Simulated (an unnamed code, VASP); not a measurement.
# One calculation of Ga3Se, two programs

```
Ga Se
1.0
    -1.98115    1.98115    5.17272
     1.98115   -1.98115    5.17272
     1.98115    1.98115   -5.17272
Ga Se
3 1
Direct
  0.50000 0.50000 0.00000
  0.25000 0.75000 0.50000
  0.75000 0.25000 0.50000
  0.00000 0.00000 0.00000
```

Alike in both runs: functional r2SCAN; k mesh 16 × 16 × 16; occupations gaussian, width 0.1 eV; no spin polarisation.

The unnamed code relaxed the structure, and its values are those at the end. VASP's run is a single point on that final structure, the one shown.

```csv
,VASP,unnamed code
version,VASP 6.6.1,unnamed code
potentials or method,"VASP PAW PBE potentials, release 64 (Ga_d, Se)","scalar-relativistic, plane waves, PAW"
plane-wave cutoff (eV),520,500
valence electrons in the cell,45,55
```

|  | VASP | unnamed code | unnamed code less VASP |
| --- | --- | --- | --- |
| gap on the k mesh at the Fermi level (eV) | none | none | - |
| pressure (GPa) | 0.0 | 0.0 | -0.05 |

VASP's potentials were made for PBE, not for r2SCAN. A gap of «none» marks a metal or a gap that the smearing closes. The functional is the same, so the differences come from potentials, cutoffs and numerics. VASP's potentials hold 45 valence electrons a cell and the unnamed code's 55, so a difference there can come from the potentials and not from the codes.

Run times:

|  | unnamed code | VASP |
| --- | --- | --- |
| wall time | 104 s | not given |
| run on | 1 thread | 1 core |
| processor | Intel Xeon 6975P-C (Granite Rapids) | virtual AMD Turin |
| launch command | `dft run input.yaml --threads 1 --pin off --max-ram 2560MiB --backend cpu --events-out ev --progress --plain --runs-dir out` | `mpirun -np 1 vasp_std > vasp.out` |

Each run was timed once on a host shared with other jobs, which can slow it. The unnamed code's time covers its whole relaxation, of 2 steps. The unnamed code was a development build.
